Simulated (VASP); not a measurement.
CdO: single point with revPBE+D4

CdO:

```
Cd O
1.0
     0.00000    2.31775    2.31775
     2.31775    0.00000    2.31775
     2.31775    2.31775    0.00000
Cd O
1 1
Cartesian
  0.0000 0.0000 0.0000
  2.3177 2.3177 2.3177
```

```json
{
  "Program": "VASP 6.6.1",
  "Task": "single point",
  "Functional": "revPBE",
  "Dispersion": "D4",
  "Potentials or basis": "VASP PAW PBE potentials, release 64 (Cd, O)",
  "Cutoff": "600 eV",
  "k mesh": "10 × 10 × 10",
  "Occupations": "fermi-dirac, width 0.05 eV",
  "Spin": "no spin polarisation"
}
```

| Quantity | Value |
| --- | --- |
| Pressure | 10.7 GPa |
| Band gap on the k mesh | zero (bands 9 and 10 overlap by 0.30 eV) |
| Dispersion energy per atom | -0.613 eV |

Levels at points of the mesh, in eV from the Fermi level:
```tsv
k point	band 7	band 8	band 9	band 10	band 11	band 12
(0.00, 0.00, 0.00)	-1.64	-1.64	-1.64	-0.46	14.95	17.20
(0.50, 0.00, 0.00)	-4.06	-0.16	-0.16	4.37	7.51	12.08
(0.50, 0.50, 0.00)	-4.77	-2.66	-2.66	3.98	8.64	11.25
```

It took 18 s on 1 thread of AMD EPYC 9R14 (Zen 4), with other jobs on the host, peak memory 0.14 GiB.

Caveat: the cell stands under pressure; semilocal functionals underestimate gaps, so a narrow gap can read as zero; the PAW data sets were made with another functional, which shifts forces and pressure a little.
